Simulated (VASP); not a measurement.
Here is a VASP 6.6.1 calculation.

File INCAR:

```
SYSTEM = Ir
  ALGO = Normal
  EDIFF = 1E-6
  ENCUT = 520
  GGA = PE
  ISIF = 2
  ISMEAR = -1
  LASPH = .True.
  LCHARG = .True.
  LELF = .True.
  LREAL = .False.
  LVHAR = .True.
  LWAVE = .False.
  NBANDS = 10
  NELM = 60
  PREC = Accurate
  SIGMA = 0.05
```

The input KPOINTS:

```
k-points
0
Gamma
  14 14 14
  0 0 0
```

Contents of POSCAR:

```
Ir
1.0
    2.5179487926      0.0000000000      0.0000000000
    0.0000000000      2.5179487926      0.0000000000
    0.0000000000      0.0000000000      2.5179487926
Ir
1
Direct
    0.0000000000      0.0000000000      0.0000000000
```

Potentials or basis: VASP PAW PBE potentials, release 64 (Ir).

Run with:

```sh
$ cat potpaw_PBE.64/Ir/POTCAR > POTCAR
$ mpirun -np 1 vasp_std > vasp.out
```

**Question.** Predict the pressure.

**Answer.** 17.9 GPa.

Time and hardware: the PBE single point behind this needed 8 s of wall time on one MPI rank of Intel Xeon 6975P-C (Granite Rapids). The host was shared with other jobs.
